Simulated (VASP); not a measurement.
# SiGe7C8: single point with PBEsol

SiGe7C8:

```xyz
16
Lattice="9.0798 0.0000 0.0000 0.0000 4.5399 0.0000 0.0000 0.0000 4.5399" Properties=species:S:1:pos:R:3 pbc="T T T"
Si    0.0194    4.4974    0.0102
Ge    4.5388    4.5334    4.5151
Ge    2.2632    2.2330    4.5097
Ge    6.7767    2.2496    4.5167
Ge    2.3028    4.5283    2.2301
Ge    6.7884    4.5238    2.2581
Ge    9.0547    2.2816    2.2718
Ge    4.5711    2.2836    2.2709
C     1.1137    1.1301    1.1341
C     5.6664    1.1235    1.1479
C     3.4092    3.3707    1.1708
C     7.9224    3.4124    1.1479
C     3.4164    1.1343    3.4194
C     7.9420    1.1200    3.4115
C     1.1487    3.4319    3.3664
C     5.6890    3.4523    3.4122
```

| Quantity | Value |
| --- | --- |
| Program | VASP 6.6.1 |
| Task | single point |
| Functional | PBEsol |
| Potentials or basis | VASP PAW PBE potentials, release 64 (Si, Ge_d, C) |
| Cutoff | 600 eV |
| k mesh | 2 × 2 × 2, shifted |
| Occupations | fermi-dirac, width 0.05 eV |
| Spin | no spin polarisation |
| Dipole correction | no |
| Charge | 2 |
| Further INCAR settings | ALGO = Normal; EDIFF = 1e-06; NBANDS = 81; NELECT = 132.0 |

- Largest force: 1.384 eV/Å

Forces in eV/Å, atoms in the order of the input:
```
Si  -0.427  0.550 -0.246
Ge  -0.231 -0.026  0.745
Ge  -0.115  0.589  0.387
Ge   0.522  0.126  0.382
Ge  -0.413  0.497  0.422
Ge   0.557  0.565  0.017
Ge   0.273 -0.407  0.001
Ge  -0.268 -0.342  0.187
C   -0.441 -0.603 -0.623
C   -0.033  0.170 -0.243
C    0.072  0.146 -1.102
C    0.779  0.180 -1.130
C    0.011 -0.035 -0.538
C    0.672 -0.520  0.571
C   -0.736  0.040  1.150
C   -0.222 -0.930  0.020
```

Levels at points of the mesh, in eV from the Fermi level:
```
           k point  band 63  band 64  band 65  band 66  band 67  band 68  band 69  band 70
(0.25, 0.25, 0.25)    -1.49    -0.60    -0.49    -0.25     0.30     3.99     4.18     4.30
```

It took 2.2 min on 1 thread of Intel Xeon 8481C (shared host), peak memory 0.33 GiB.

Caveat: the k points lie up to 0.69 Å⁻¹ apart; the cell carries a net charge on a neutralising background, which shifts energy and pressure; the cell is charged against a uniform background, so pressure and absolute levels hang on convention; the PAW data sets were made with another functional, which shifts forces and pressure a little.
